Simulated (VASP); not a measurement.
# Al7CrO12 (P1) in VASP: single point with PBEsol

Aim: the single point of Al7CrO12 with PBEsol.

All numbers are computed with VASP 6.6.1; they aren't measurements. Logs are shortened: lines on timing, memory, paths and dates and some standing lists are left out, and cuts for length are marked.

## Step 1: The cell of the first run

The typed cell holds 20 atoms: a = 10.253 Å, b = 5.127 Å, c = 5.127 Å, α = 55.25°, β = 55.25°, γ = 55.25°.

## Step 2: Single point, PBEsol, collinear spin, ferromagnetic start

INCAR reads:

```
PREC = Accurate ; ENCUT = 520
EDIFF = 1E-6 ; ISMEAR = 0
SIGMA = 0.05 ; LREAL = Auto
LASPH = T ; NELM = 150
ALGO = Normal ; ISIF = 2
LWAVE = F ; LCHARG = F
ISPIN = 2 ; MAGMOM = 3 0 0 0 0 0 0 0 0 0 0 0 0 0 0 0 0 0 0 0
LORBIT = 11 ; LMAXMIX = 4
GGA = PS ; NBANDS = 72
```

KPOINTS reads:

```
regular mesh
0
Gamma
  2 4 4
```

POSCAR reads:

```
Al7CrO12
1.0
    4.7540000000      2.7447232000      8.6600000000
   -2.3770000000      1.3723616000      4.3300000000
    0.0000000000     -2.7447232000      4.3300000000
Cr Al O
1 7 12
Direct
    0.4248310066      0.8488766776      0.8501503514
    0.9261875480      0.8534753012      0.8518871687
    0.3227087651      0.6488884542      0.6480186867
    0.8255244505      0.6475215237      0.6482828927
    0.0725118515      0.1524905310      0.1493927081
    0.5763630569      0.1452832027      0.1485898822
    0.1737811745      0.3537084674      0.3531194136
    0.6780776672      0.3497543676      0.3505419022
    0.0281003949      0.4447750869      0.7501063195
    0.5291945556      0.4333526710      0.7528369475
    0.3755754573      0.0571457971      0.4337800882
    0.8758257150      0.0572420577      0.4445615115
    0.2163773020      0.7542289390      0.0586881062
    0.7226610100      0.7486908988      0.0559724570
    0.4737356574      0.5417637100      0.2642267069
    0.9706561688      0.5588841776      0.2506795989
    0.1246017287      0.9458468636      0.5554653959
    0.6331118508      0.9427087734      0.5450319803
    0.2709823277      0.2638269363      0.9479052883
    0.7791923115      0.2515355631      0.9407625942
```

Potentials or basis: VASP PAW PBE potentials, release 64 (Cr_pv, Al, O).

On the command line:

```sh
$ cat potpaw_PBE.64/Cr_pv/POTCAR potpaw_PBE.64/Al/POTCAR potpaw_PBE.64/O/POTCAR > POTCAR
$ mpirun -np 1 vasp_std > vasp.out
```

OUTCAR:

```text
PREC = Accurate
   ENCUT = 520
   EDIFF = 1E-6
   ISMEAR = 0
   LREAL = Auto
   LASPH = T
   NELM = 150
   ISIF = 2
   ISPIN = 2
   LORBIT = 11
   GGA = PS

 ion  position               nearest neighbor table
   1  0.425  0.849  0.850-  15 1.93  18 1.93  19 1.94  13 1.98  10 1.98  11 1.99   3 2.63   6 2.78
                             6 2.79   5 2.80   3 3.23   3 3.24   4 3.25
   2  0.926  0.853  0.852-  20 1.85  17 1.85  16 1.85  12 1.96   9 1.97  14 1.97   4 2.65   6 2.77
                             5 2.78   5 2.78   3 3.20   4 3.21   4 3.22
   3  0.323  0.649  0.648-  19 1.83  15 1.83  17 1.85  11 1.97  13 1.98  10 1.99   1 2.63   7 2.79
                             7 2.79   8 2.81   2 3.20   1 3.23   1 3.24
   4  0.826  0.648  0.648-  18 1.83  16 1.84  20 1.85   9 1.96  14 1.96  12 1.97   2 2.65   7 2.76
                             8 2.78   8 2.78   2 3.21   2 3.22   1 3.25
   5  0.073  0.152  0.149-  12 1.84  13 1.85   9 1.85  19 1.95  16 1.96  17 1.96   7 2.63   2 2.78
                             2 2.78   1 2.80   8 3.20   7 3.22   7 3.23
   6  0.576  0.145  0.149-  10 1.85  14 1.85  11 1.86  18 1.95  15 1.95  20 1.96   8 2.64   2 2.77
                             1 2.78   1 2.79   8 3.22   8 3.23   7 3.25
   7  0.174  0.354  0.353-   9 1.85  13 1.85  11 1.85  19 1.93  17 1.96  16 1.96   5 2.63   4 2.76
                             3 2.79   3 2.79   5 3.22   5 3.23   6 3.25
   8  0.678  0.350  0.351-  12 1.85  14 1.85  10 1.85  18 1.94  15 1.94  20 1.97   6 2.64   4 2.78
                             4 2.78   3 2.81   5 3.20   6 3.22   6 3.23
   9  0.028  0.445  0.750-   7 1.85   5 1.85   4 1.96   2 1.97
  10  0.529  0.433  0.753-   6 1.85   8 1.85   1 1.98   3 1.99
  11  0.376  0.057  0.434-   7 1.85   6 1.86   3 1.97   1 1.99
  12  0.876  0.057  0.445-   5 1.84   8 1.85   2 1.96   4 1.97
  13  0.216  0.754  0.059-   7 1.85   5 1.85   3 1.98   1 1.98
  14  0.723  0.749  0.056-   6 1.85   8 1.85   4 1.96   2 1.97
  15  0.474  0.542  0.264-   3 1.83   1 1.93   8 1.94   6 1.95
  16  0.971  0.559  0.251-   4 1.84   2 1.85   5 1.96   7 1.96
  17  0.125  0.946  0.555-   3 1.85   2 1.85   7 1.96   5 1.96
  18  0.633  0.943  0.545-   4 1.83   1 1.93   8 1.94   6 1.95
  19  0.271  0.264  0.948-   3 1.83   7 1.93   1 1.94   5 1.95
  20  0.779  0.252  0.941-   4 1.85   2 1.85   6 1.96   8 1.97

  LATTYP: Found a base centered monoclinic cell.
 ALAT       =     9.0845531184
 B/A-ratio  =     0.5233058759
 C/A-ratio  =     0.9063923615
 COS(beta)  =    -0.3021307872

  Lattice vectors:

 A1 = (  -2.3770000000,   1.3723616000,   4.3300000000)
 A2 = (   0.0000000000,  -2.7447232000,   4.3300000000)
 A3 = (   7.1310000000,   4.1170848000,   0.0000000000)

Analysis of symmetry for initial positions (statically):
=====================================================================
 Subroutine PRICEL returns:
 Original cell was already a primitive cell.

 Routine SETGRP: Setting up the symmetry group for a
 base centered monoclinic supercell.

 Subroutine GETGRP returns: Found  1 space group operations
 (whereof  1 operations were pure point group operations)
 out of a pool of  4 trial point group operations.

The static configuration has the point symmetry C_1 .

Analysis of symmetry for dynamics (positions and initial velocities):
=====================================================================
 Subroutine PRICEL returns:
 Original cell was already a primitive cell.

 Routine SETGRP: Setting up the symmetry group for a
 base centered monoclinic supercell.

 Subroutine GETGRP returns: Found  1 space group operations
 (whereof  1 operations were pure point group operations)
 out of a pool of  4 trial point group operations.

The dynamic configuration has the point symmetry C_1 .

Analysis of structural, dynamic, and magnetic symmetry:
=====================================================================
 Subroutine PRICEL returns:
 Original cell was already a primitive cell.

 Routine SETGRP: Setting up the symmetry group for a
 base centered monoclinic supercell.

 Subroutine GETGRP returns: Found  1 space group operations
 (whereof  1 operations were pure point group operations)
 out of a pool of  4 trial point group operations.

The overall configuration has the point symmetry C_1 .

 Subroutine INISYM returns: Found  1 space group operations
 (whereof  1 operations are pure point group operations),
 and found     1 'primitive' translations
[... 133 lines left out ...]
   NGX,Y,Z   is equivalent  to a cutoff of  12.97, 12.97, 12.97 a.u.
   NGXF,Y,Z  is equivalent  to a cutoff of  25.94, 25.94, 25.94 a.u.
 SYSTEM =  unknown system
   PREC   = accura    normal or accurate (medium, high low for compatibility)
   ISTART =      0    job   : 0-new  1-cont  2-samecut
   ICHARG =      2    charge: 1-file 2-atom 10-const
   ISPIN  =      2    spin polarized calculation?
   LNONCOLLINEAR =      F non collinear calculations
   LSORBIT =      F    spin-orbit coupling
   LASPH  =      T    aspherical Exc in radial PAW
   ENCUT  =  520.0 eV  38.22 Ry    6.18 a.u.  19.06  9.53  9.53*2*pi/ulx,y,z
   NELM   =    150;   NELMIN=  2; NELMDL= -5     # of ELM steps
   EDIFF  = 0.1E-05   stopping-criterion for ELM
   LREAL  =      T    real-space projection
   EDIFFG = 0.1E-04   stopping-criterion for IOM
   NSW    =      0    number of steps for IOM
   IBRION =     -1    ionic relax: 0-MD 1-quasi-New 2-CG
   NFREE  =      0    steps in history (QN), initial steepest desc. (CG)
   ISIF   =      2    stress and relaxation
   ISYM   =      2    0-nonsym 1-usesym 2-fastsym
   POTIM  = 0.5000    time-step for ionic-motion
   TEBEG  =    0.0;   TEEND  =   0.0 temperature during run
   PSTRESS=    0.0 pullay stress
   NELECT =     105.0000    total number of electrons
   NUPDOWN=      -1.0000    fix difference up-down
   EMIN   =  10.00;   EMAX   =-10.00  energy-range for DOS
   EFERMI =   0.00;   METHOD = LEGACY
   ISMEAR =     0;   SIGMA  =   0.05  broadening in eV -4-tet -1-fermi 0-gaus
   EFERMI_NEDOS =   21; number of points for ismear=-14 and -15
   IALGO  =     38    algorithm
   IMIX   =      4    mixing-type and parameters
     AMIX     =   0.40;   BMIX     =  1.00
     AMIX_MAG =   1.60;   BMIX_MAG =  1.00
  volume/ion in A,a.u.               =       8.47        57.19
  Fermi-wavevector in a.u.,A,eV,Ry     =   1.395561  2.637229 26.498595  1.947592
  Thomas-Fermi vector in A             =   2.519001
   LORBIT       =     11    0 simple, 1 ext, 2 COOP (PROOUT), +10 PAW based schemes
   GGA     = PS    functional components
   LHFCALC =     F    Hartree Fock is set to
   AEXX    =    0.0000 exact exchange contribution
   IVDW    =     0    specifies the selected vdW correction
   LEPSILON=     F    determine dielectric tensor
   LRPA    =     F    only Hartree local field effects (RPA)
 spin polarized calculation
 Gauss-broadening in eV      SIGMA  =   0.05
  energy-cutoff  :      520.00
  volume of cell :      169.50
 maximum number of plane-waves:      4578
 NGX is ok and might be reduce to    80

 number of electron     105.0000008 magnetization       2.9999870

 Free energy of the ion-electron system (eV)
  ---------------------------------------------------
  ext. energy  EPLUGINS =         0.00000000
  ---------------------------------------------------
  free energy    TOTEN  =      -160.29819194 eV

  energy without entropy =     -160.29819194  energy(sigma->0) =     -160.29819194

 E-fermi :   8.4789     XC(G=0): -12.1049

 val. band max:        8.1358452420   @ k =   0.5000   0.5000   0.5000
 cond. band min:      10.5645506915   @ k =   0.0000   0.0000   0.5000
 fundamental gap:      2.4287054495
 Fermi energy:         8.4789034136

 spin component 1

 k-point     1 :       0.0000    0.0000    0.0000
  band No.  band energies     occupation
      1     -35.7799      1.00000
      2     -35.7793      1.00000
      3     -35.7599      1.00000
      4     -13.1435      1.00000
      5     -12.0076      1.00000
      6     -11.9051      1.00000
[... 1329 lines left out ...]
     63      17.0168      0.00000
     64      17.2351      0.00000
 Fermi energy:         8.4789034136

 spin component 2

 k-point     1 :       0.0000    0.0000    0.0000
  band No.  band energies     occupation
      1     -32.9709      1.00000
      2     -32.9657      1.00000
      3     -32.9294      1.00000
      4     -13.1227      1.00000
      5     -11.9847      1.00000
      6     -11.8769      1.00000
[... 1329 lines left out ...]
     63      17.2727      0.00000
     64      17.3412      0.00000
 [bands above 64 left out]

------------------------ aborting loop because EDIFF is reached ----------------------------------------

  FORCE on cell =-STRESS in cart. coord.  units (eV):
  Direction    XX          YY          ZZ          XY          YZ          ZX
  --------------------------------------------------------------------------------------
  -------------------------------------------------------------------------------------
  Total        7.6893762      7.4905668      5.8161196      0.0830487      0.0170732      0.0622254
  in kB       72.6833293     70.8040955     54.9764921      0.7850124      0.1613835      0.5881813
  external PRESSURE =      66.1546390 kB  Pullay stress =       0.0000000 kB

 VOLUME and BASIS-vectors are now :
 -----------------------------------------------------------------------------
  energy-cutoff  :      520.00
  volume of cell :      169.50
      direct lattice vectors                 reciprocal lattice vectors
     4.754000000  2.744723200  8.660000000     0.105174590  0.060722577  0.038491147
    -2.377000000  1.372361600  4.330000000    -0.210349180  0.121445155  0.076982294
     0.000000000 -2.744723200  4.330000000     0.000000000 -0.242890309  0.076982294

 POSITION                                       TOTAL-FORCE (eV/Angst)
 -----------------------------------------------------------------------------------
      0.00187     -0.00242     11.03582         0.004511      0.003184     -0.052794
      2.37438      1.37521     15.40500        -0.003586      0.001060     -0.023273
     -0.00825     -0.00238      8.41027        -0.009204      0.039062      0.075950
      2.38538      1.37511     12.75987         0.008434     -0.037102      0.029053
     -0.01775     -0.00174      1.93511         0.040679      0.027706     -0.018856
      2.39469      1.37350      6.26377        -0.043036     -0.031068     -0.026530
[... 12 lines left out ...]
      0.66113     -1.49590      7.59351         0.126424      0.003770     -0.074469
      3.10638     -0.09827     11.91046         0.003912     -0.009658      0.007226
 -----------------------------------------------------------------------------------
    total drift:                                0.002663     -0.000592     -0.001798

  FREE ENERGIE OF THE ION-ELECTRON SYSTEM (eV)
  ---------------------------------------------------
  free  energy   TOTEN  =      -160.2981919420 eV

  energy  without entropy=     -160.2981919420  energy(sigma->0) =     -160.29819194

 total charge

# of ion       s       p       d       tot
------------------------------------------
    1        0.314   6.403   4.163  10.879
    2        0.315   0.411   0.000   0.726
    3        0.317   0.414   0.000   0.731
    4        0.318   0.418   0.000   0.735
    5        0.316   0.414   0.000   0.730
    6        0.315   0.411   0.000   0.726
[... 12 lines left out ...]
   19        1.547   3.612   0.000   5.159
   20        1.543   3.634   0.000   5.177
--------------------------------------------------
tot         21.062  52.759   4.163  77.984

 magnetization (x)

# of ion       s       p       d       tot
------------------------------------------
    1        0.014   0.028   2.722   2.764
    2        0.000   0.000   0.000   0.000
    3        0.003   0.003   0.000   0.005
    4        0.001   0.001   0.000   0.002
    5        0.002   0.000   0.000   0.002
    6        0.003   0.000   0.000   0.003
[... 12 lines left out ...]
   19       -0.001   0.011   0.000   0.010
   20       -0.000   0.000   0.000   0.000
--------------------------------------------------
tot          0.024   0.074   2.722   2.820
```

It took 20 min on 1 thread of Oxide Virtual Turin-like, shared host; peak memory 0.58 GiB.

Results:

| Item | Value |
| --- | --- |
| Free energy | -160.2982 eV |
| Pressure | 6.6 GPa |
| Largest force | 0.148 eV/Å |
| Band gap on the k mesh | 2.43 eV (least direct gap 2.47 eV) |
| Net moment | 3.00 μB per cell |
| Site moments | Cr +2.76; Al +0.00, +0.01 (each value once); O +0.00, -0.00, +0.01 (each value once) μB |
| Valence electrons inside the program's atomic spheres | Cr 10.88; Al 0.73; O 5.18, 5.15, 5.17, 5.16 (each value once) |

Forces in eV/Å, atoms in the order of the input:
```
Cr   0.005  0.003 -0.053
Al  -0.004  0.001 -0.023
Al  -0.009  0.039  0.076
Al   0.008 -0.037  0.029
Al   0.041  0.028 -0.019
Al  -0.043 -0.031 -0.027
Al   0.009 -0.015  0.030
Al  -0.008  0.019  0.043
O   -0.014  0.006  0.009
O   -0.047  0.011  0.047
O    0.008 -0.050  0.053
O    0.006 -0.013 -0.003
O    0.029  0.036  0.044
O    0.014  0.014  0.008
O   -0.073  0.108 -0.070
O    0.013 -0.005 -0.004
O   -0.015  0.002  0.007
O   -0.050 -0.108 -0.080
O    0.126  0.004 -0.074
O    0.004 -0.010  0.007
```

Caveat: the cell stands under pressure; the PAW data sets were made with another functional, which shifts forces and pressure a little; a cell with one magnetic atom can't hold antiferromagnetic order, which such compounds often take. Expect the measured gap to be larger: semilocal functionals such as PBEsol lack the derivative discontinuity.
